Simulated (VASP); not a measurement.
# FePt (P4/mmm) in VASP: elastic constants with PBEsol

Aim: the elastic constants of FePt with PBEsol.

Program: VASP 6.6.1. These are calculated values, not measurements. Logs are shortened: lines on timing, memory, paths and dates and some standing lists are left out, and cuts for length are marked.

**1. The cell of the first run**

It takes space group P4/mmm (No. 123, tetragonal). The conventional cell has a = 2.724 Å, b = 2.724 Å, c = 3.720 Å, α = 90.00°, β = 90.00°, γ = 90.00°. Within 3.5 Å of Pt (site symmetry 4/mmm) lie 8 Fe at 2.68 Å and 4 Pt at 2.72 Å. Within 3.5 Å of Fe (site symmetry 4/mmm) lie 8 Pt at 2.68 Å and 4 Fe at 2.72 Å.

**2. Elastic constants, PBEsol, collinear spin, ferromagnetic start**

Input file INCAR:

```
ALGO = Fast
EDIFF = 1E-8
ENCUT = 600
GGA = PS
IBRION = 6
ISIF = 3
ISMEAR = -1
ISPIN = 2
LASPH = T
LCHARG = F
LMAXMIX = 4
LORBIT = 11
LREAL = F
LWAVE = F
MAGMOM = 0 3
NBANDS = 20
NELM = 150
NFREE = 2
NSW = 1
POTIM = 0.015
PREC = Accurate
SIGMA = 0.05
```

Input file KPOINTS:

```
k-points
0
Gamma
  7 7 5
```

Input file POSCAR:

```
FePt
1.0
    2.7235000000      0.0000000000      0.0000000000
    0.0000000000      2.7235000000      0.0000000000
    0.0000000000      0.0000000000      3.7200000000
Pt Fe
1 1
Direct
    0.5000000000      0.5000000000      0.5000000000
    0.0000000000      0.0000000000      0.0000000000
```

Potentials or basis: VASP PAW PBE potentials, release 64 (Pt, Fe).

The run is started by

```sh
cat potpaw_PBE.64/Pt/POTCAR potpaw_PBE.64/Fe/POTCAR > POTCAR
mpirun -np 1 vasp_std > vasp.out
```

OUTCAR:

```text
EDIFF = 1E-8
   ENCUT = 600
   GGA = PS
   IBRION = 6
   ISIF = 3
   ISMEAR = -1
   ISPIN = 2
   LASPH = T
   LORBIT = 11
   LREAL = F
   NELM = 150
   NFREE = 2
   NSW = 1
   POTIM = 0.015
   PREC = Accurate

 ion  position               nearest neighbor table
   1  0.500  0.500  0.500-   2 2.68   2 2.68   2 2.68   2 2.68   2 2.68   2 2.68   2 2.68   2 2.68

   2  0.000  0.000  0.000-   1 2.68   1 2.68   1 2.68   1 2.68   1 2.68   1 2.68   1 2.68   1 2.68

  LATTYP: Found a simple tetragonal cell.
 ALAT       =     2.7235000000
 C/A-ratio  =     1.3658894804

  Lattice vectors:

 A1 = (   2.7235000000,   0.0000000000,   0.0000000000)
 A2 = (   0.0000000000,   2.7235000000,   0.0000000000)
 A3 = (   0.0000000000,   0.0000000000,   3.7200000000)

Analysis of symmetry for initial positions (statically):
=====================================================================
 Subroutine PRICEL returns:
 Original cell was already a primitive cell.

 Routine SETGRP: Setting up the symmetry group for a
 simple tetragonal supercell.

 Subroutine GETGRP returns: Found 16 space group operations
 (whereof 16 operations were pure point group operations)
 out of a pool of 16 trial point group operations.

The static configuration has the point symmetry D_4h.

Analysis of symmetry for dynamics (positions and initial velocities):
=====================================================================
 Subroutine PRICEL returns:
 Original cell was already a primitive cell.

 Routine SETGRP: Setting up the symmetry group for a
 simple tetragonal supercell.

 Subroutine GETGRP returns: Found 16 space group operations
 (whereof 16 operations were pure point group operations)
 out of a pool of 16 trial point group operations.

The dynamic configuration has the point symmetry D_4h.

Analysis of structural, dynamic, and magnetic symmetry:
[... 911 lines left out ...]
     19      29.6831      0.00000
     20      30.3803      0.00000

 [... further k-points ...]

 spin component 2

 k-point     1 :       0.0000    0.0000    0.0000
  band No.  band energies     occupation
      1      -0.9615      1.00000
      2       2.6963      1.00000
      3       2.7292      1.00000
      4       6.1601      1.00000
      5       6.1601      1.00000
      6       7.7545      1.00000
[... 572 lines left out ...]
  FREE ENERGIE OF THE ION-ELECTRON SYSTEM (eV)
  ---------------------------------------------------
  free  energy   TOTEN  =       -16.2582609040 eV

  energy  without entropy=      -16.2435791505  energy(sigma->0) =      -16.25092003

 INTERNAL STRAIN TENSORS FROM STRAINED CELLS
 ============================================

 INTERNAL STRAIN TENSOR FOR ION    1 for displacements in x,y,z  (eV/Angst):
          X           Y           Z          XY          YZ          ZX
  --------------------------------------------------------------------------------
  x     0.00000     0.00000     0.00000     0.00000     0.00000    -0.00000
  y     0.00000     0.00000     0.00000     0.00000     0.00000     0.00000
  z     0.00000     0.00000     0.00000     0.00000     0.00000     0.00000

 INTERNAL STRAIN TENSORS FROM DISPLACED ATOMS
 ============================================

 INTERNAL STRAIN TENSOR FOR ION    1 for displacements in x,y,z  (eV/Angst):
          X           Y           Z          XY          YZ          ZX
  --------------------------------------------------------------------------------
  x     0.00000     0.00000     0.00000     0.00000     0.00000     0.00000
  y     0.00000     0.00000     0.00000     0.00000     0.00000     0.00000
  z     0.00000     0.00000     0.00000     0.00000     0.00000     0.00000

 INTERNAL STRAIN TENSOR FOR ION    2 for displacements in x,y,z  (eV/Angst):
          X           Y           Z          XY          YZ          ZX
  --------------------------------------------------------------------------------
  x     0.00000     0.00000     0.00000     0.00000     0.00000     0.00000
  y     0.00000     0.00000     0.00000     0.00000     0.00000     0.00000
  z     0.00000     0.00000     0.00000     0.00000     0.00000     0.00000

 Eigenvectors and eigenvalues of the dynamical matrix
 ----------------------------------------------------

   1 f  =    6.756223 THz    42.450604 2PiTHz  225.363355 cm-1    27.941482 meV
             X         Y         Z           dx          dy          dz
      1.361750  1.361750  1.860000     0.000000   -0.000000   -0.471697
      0.000000  0.000000  0.000000     0.000000    0.000000    0.881761
[... 21 lines left out ...]
   6 f/i=    0.001220 THz     0.007665 2PiTHz    0.040694 cm-1     0.005045 meV
             X         Y         Z           dx          dy          dz
      1.361750  1.361750  1.860000     0.000000   -0.881602   -0.000000
      0.000000  0.000000  0.000000     0.000000   -0.471993   -0.000000

--------------------------------------------------------------------------------------------------------

 ELASTIC MODULI CONTR FROM IONIC RELAXATION (kBar)
 Direction    XX          YY          ZZ          XY          YZ          ZX
 --------------------------------------------------------------------------------
 XX           0.0000      0.0000      0.0000      0.0000      0.0000      0.0000
 YY           0.0000      0.0000      0.0000      0.0000      0.0000      0.0000
 ZZ           0.0000      0.0000      0.0000      0.0000      0.0000      0.0000
 XY           0.0000      0.0000      0.0000      0.0000      0.0000      0.0000
 YZ           0.0000      0.0000      0.0000      0.0000      0.0000      0.0000
 ZX           0.0000      0.0000      0.0000      0.0000      0.0000      0.0000
 --------------------------------------------------------------------------------

 TOTAL ELASTIC MODULI (kBar)
 Direction    XX          YY          ZZ          XY          YZ          ZX
 --------------------------------------------------------------------------------
 XX        3201.8850    559.3373   1896.0476      0.0000      0.0000      0.0000
 YY         559.3373   3201.8850   1896.0476      0.0000     -0.0000      0.0000
 ZZ        1896.0476   1896.0476   3033.4653      0.0000     -0.0000      0.0000
 XY           0.0000      0.0000      0.0000    691.3777      0.0000      0.0000
 YZ           0.0000     -0.0000     -0.0000      0.0000   1254.9342      0.0000
 ZX           0.0000      0.0000      0.0000      0.0000      0.0000   1254.9335
 --------------------------------------------------------------------------------

 total charge

# of ion       s       p       d       tot
------------------------------------------
    1        0.707   0.664   8.044   9.415
    2        0.414   0.454   6.127   6.995
--------------------------------------------------
tot          1.121   1.118  14.171  16.410

 magnetization (x)

# of ion       s       p       d       tot
------------------------------------------
    1       -0.026  -0.064   0.405   0.315
    2        0.005  -0.007   2.919   2.917
--------------------------------------------------
tot         -0.021  -0.071   3.324   3.232
```

It took 14 min on 1 thread of AMD EPYC 7R13 (Zen 3), shared host; peak memory 0.24 GiB.

What came out:

```yaml
Net_moment: 3.26 μB per cell
Site_moments: Pt +0.32; Fe +2.92 μB
Valence_electrons_inside_the_program's_atomic_spheres: Pt 9.41; Fe 7.00
Voigt_bulk_modulus: 196 GPa
Highest_phonon_frequency_at_Γ: 225 cm⁻¹
```

Phonon frequencies in cm⁻¹ (negative: imaginary):
```csv
q point,frequencies
"(0.000, 0.000, 0.000)",0 0 0 158 158 225
```

Elastic tensor in Voigt notation (GPa, in the Cartesian axes of the cell as first typed):
```
314  50 184   0   0   0
 50 314 184   0   0   0
184 184 298   0   0   0
  0   0   0 125   0   0
  0   0   0   0 125   0
  0   0   0   0   0  69
```

Clamped-ion elastic tensor (GPa):
```
314  50 184   0   0   0
 50 314 184   0   0   0
184 184 298   0   0   0
  0   0   0 125   0   0
  0   0   0   0 125   0
  0   0   0   0   0  69
```

On the elastic constants: the pressures along x, y and z are −6.3, −6.3 and −5.2 GPa, from OUTCAR's first "in kB" line. By the convention of its IBRION = 6 tables, VASP leaves the pressure out of the nine constants of the upper-left block (C11, C12, …, C33). The slopes of stress against strain, which give the moduli and decide stability, include it. So each of those nine had the mean of the pressures along its two axes added, and the others, such as C44, are unchanged. For a stress that isn't hydrostatic this is approximate, and the constants may still be off by about 1.1 GPa. That makes C11 314 GPa in place of 320, and the Voigt bulk modulus 196 GPa in place of 202. The table in the OUTCAR excerpt is as VASP printed it.

Caveat: the cell is under stress, which shifts elastic constants; the PAW data sets were made with another functional, which shifts forces and pressure a little; spin-orbit coupling is left out, which moves the levels of the heavy elements.
